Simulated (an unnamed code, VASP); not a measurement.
**BeF3: VASP beside the unnamed code**

INCAR

```
PREC = Accurate
ENCUT = 600
EDIFF = 1E-6
ISMEAR = 0
SIGMA = 0.1
LREAL = F
LASPH = T
NELM = 80
ALGO = Normal
ISIF = 3
LWAVE = F
LCHARG = F
GGA = PE
IBRION = 2
NSW = 90
EDIFFG = -0.04
```

The input KPOINTS:

```
regular mesh
0
Gamma
  4 4 4
```

File POSCAR:

```
BeF3
1.0
    0.0000000000      3.9702845753      4.3795550378
    2.8579451591      0.0000000000      4.3795550378
    2.8579451591      3.9702845753      0.0000000000
Be F
2 6
Direct
    0.4166340207      0.5833659793      0.4166340207
    0.5833659793      0.4166340207      0.5833659793
    0.4951685179      0.5048314821      0.1714981488
    0.1714981488      0.8285018512      0.4951685179
    0.8285018512      0.1714981488      0.5048314821
    0.5048314821      0.4951685179      0.8285018512
    0.1300020335      0.8699979665      0.8699979665
    0.8699979665      0.1300020335      0.1300020335
```

Input for the unnamed code:

```yaml
crystal:
  lattice:
    - [0.0, 3.9702845753, 4.3795550378]
    - [2.8579451591, 0.0, 4.3795550378]
    - [2.8579451591, 3.9702845753, 0.0]
  atoms:
    - { symbol: Be, position: [0.4166340207, 0.5833659793, 0.4166340207] }
    - { symbol: Be, position: [0.5833659793, 0.4166340207, 0.5833659793] }
    - { symbol: F, position: [0.4951685179, 0.5048314821, 0.1714981488] }
    - { symbol: F, position: [0.1714981488, 0.8285018512, 0.4951685179] }
    - { symbol: F, position: [0.8285018512, 0.1714981488, 0.5048314821] }
    - { symbol: F, position: [0.5048314821, 0.4951685179, 0.8285018512] }
    - { symbol: F, position: [0.1300020335, 0.8699979665, 0.8699979665] }
    - { symbol: F, position: [0.8699979665, 0.1300020335, 0.1300020335] }
basis:
  ecutwfc: 420
kpoints:
  mp_grid: { grid: [4, 4, 4] }
hamiltonian:
  xc: pbe
scf:
  occupations: { method: gaussian, width: 0.1 }
  lower_state_search: "off"
output:
  forces: true
  stress: true
  eigenvalues: true
relax:
  adjacent_minimum: "off"
  f_tol: 0.04
  max_steps: 70
  cell: { stress_tol: 0.4 }
```

Alike in both runs: task relaxation of cell and atoms; functional PBE; k mesh 4 × 4 × 4; occupations gaussian, width 0.1 eV; no spin polarisation.

```csv
,VASP,unnamed code
version,VASP 6.6.1,unnamed code
potentials or method,"VASP PAW PBE potentials, release 64 (Be, F), cutoff 600 eV","scalar-relativistic, plane waves, PAW"
valence electrons in the cell,46,46
```

```csv
,VASP,unnamed code,unnamed code less VASP
"gap on the k mesh at the Fermi level, each at its own relaxed structure (eV)",3.40,3.51,+0.106
relaxed volume (Å³/atom),15.66,25.22,+9.552
relaxed cell length with the largest relative difference (Å),5.920,7.520,+1.6001
```

One of these differences is far larger than is usual between the two programs; its cause wasn't traced.

Noted on VASP's run: the volume moved by over 15 %.

Time and hardware:

|  | VASP | unnamed code |
| --- | --- | --- |
| wall time | not given | 257 s |
| run on | 1 core | 1 thread |
| processor | AMD EPYC 9R14 (Zen 4) | Arm Neoverse V1 |
| launch command | `mpirun -np 1 vasp_std > vasp.out` | `dft run input.yaml --threads 1 --pin off --max-ram 2560MiB --backend cpu --events-out ev --progress --plain --runs-dir out` |

Each run was timed once on a host shared with other jobs, which can slow it. The unnamed code's time covers its whole relaxation, of 46 steps. The unnamed code was a development build. These times show the scale of the cost.
